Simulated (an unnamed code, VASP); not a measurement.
WF2 in VASP and in the unnamed code

```
CELL_PARAMETERS angstrom
0.00000 2.82634 2.82634
2.82634 0.00000 2.82634
2.82634 2.82634 0.00000
ATOMIC_POSITIONS crystal
W 0.00000 0.00000 0.00000
F 0.25000 0.25000 0.25000
F 0.75000 0.75000 0.75000
```

Alike in both runs: functional PBE; k mesh 10 × 10 × 10; occupations gaussian, width 0.02 eV; collinear spin; Hubbard terms W d U = 6.2 eV.

The unnamed code relaxed the structure, and its values are those at the end. VASP's run is a single point on that final structure, the one shown.

```csv
,VASP,unnamed code
version,VASP 6.6.1,unnamed code
potentials or method,"VASP PAW PBE potentials, release 64 (W_sv, F)","scalar-relativistic, plane waves, PAW"
plane-wave cutoff (eV),520,420
valence electrons in the cell,28,28
```

|  | VASP | unnamed code | unnamed code less VASP |
| --- | --- | --- | --- |
| gap on the k mesh at the Fermi level (eV) | none | none | - |
| pressure (GPa) | -1.4 | 0.0 | +1.45 |
| net moment per atom (μB) | 1.32 | 1.33 | +0.018 |
| size of the moment on the site where the two differ most (μB) | 3.27 | 2.62 | -0.651 |

Site moments also hang on the region over which each program counts them. The programs project onto different local orbitals, so the same U acts differently, and such runs can settle in different states. A gap of «none» marks a metal or a gap that the smearing closes. The unnamed code's warnings: filled band counts differ across k points.

Neither program's run includes spin-orbit coupling.

Time and hardware:

- unnamed code: 73 s of wall time on 1 thread of an AMD EPYC (Zen 3), started by `dft run input.yaml --threads 1 --pin off --max-ram 2560MiB --backend cpu --events-out ev --progress --plain --runs-dir out`.

Each run was timed once on a shared host, so it is rough. The unnamed code's time covers its whole relaxation, of 10 steps. The unnamed code was a development build.
